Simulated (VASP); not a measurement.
CdSn2Te3:

```
Cd Sn Te
1.0
     3.07070    1.77287    3.47482
    -3.07070    1.77287    3.47482
     0.00000   -3.54573    3.47482
Cd Sn Te
1 2 3
Direct
  0.50000 0.50000 0.50000
  0.83333 0.83333 0.83333
  0.16667 0.16667 0.16667
  0.00000 0.33333 0.66667
  0.33333 0.66667 0.00000
  0.66667 0.00000 0.33333
```

- Program: VASP 6.6.1
- Task: relaxation of cell and atoms
- Functional: PBE
- Potentials or basis: VASP PAW PBE potentials, release 64 (Cd, Sn_d, Te)
- Cutoff: 600 eV
- k mesh: 6 × 6 × 6
- Occupations: gaussian, width 0.1 eV
- Spin: no spin polarisation

At the start: pressure 67.0 GPa; volume 18.92 Å³/atom.

Task: Where does the relaxation end?

Result: Over 10 steps the energy falls by 1586.9 meV/atom and the volume is 31.69 Å³/atom (+67.5 %); space group R32 (No. 155, to 0.1 Å) before and after.

The path:
```
step  energy change (eV)  largest force (eV/Å)  pressure (GPa)  volume (Å³)
   1              0.0000                0.4212           66.97       113.50
   2             -5.6042                0.1318           -6.45       298.54
   3             -9.3731                0.0550           -0.09       186.89
   4             -9.3750                0.0570            0.29       185.18
   5             -9.3727                0.0589            0.69       183.52
   6             -9.4837                0.0405            0.63       185.47
   7             -9.5151                0.0170            0.67       186.98
   8             -9.5151                0.0153            0.68       187.08
   9             -9.5210                0.0133           -0.18       190.99
  10             -9.5215                0.0138            0.00       190.14
```

Final structure:
```yaml
crystal:
  lattice:
    - [3.68266, 2.12618, 4.04730]
    - [-3.68266, 2.12618, 4.04730]
    - [0.00000, -4.25237, 4.04730]
  atoms:
    - { symbol: Cd, position: [0.50000, 0.50000, 0.50000] }
    - { symbol: Sn, position: [0.83420, 0.83420, 0.83420] }
    - { symbol: Sn, position: [0.16580, 0.16580, 0.16580] }
    - { symbol: Te, position: [0.00000, 0.33536, 0.66465] }
    - { symbol: Te, position: [0.33535, 0.66465, 0.00000] }
    - { symbol: Te, position: [0.66465, 0.00000, 0.33535] }
```

Caveat: the volume moved by over 15 % at a fixed basis, so the end points are rough.

The PBE cell relaxation behind this (6 atoms in its input) took 14 min (wall time) on one MPI rank of Intel Xeon Platinum 8488C (Sapphire Rapids). Launch command: `mpirun -np 1 vasp_std > vasp.out`. The host was shared, so the time is rough.
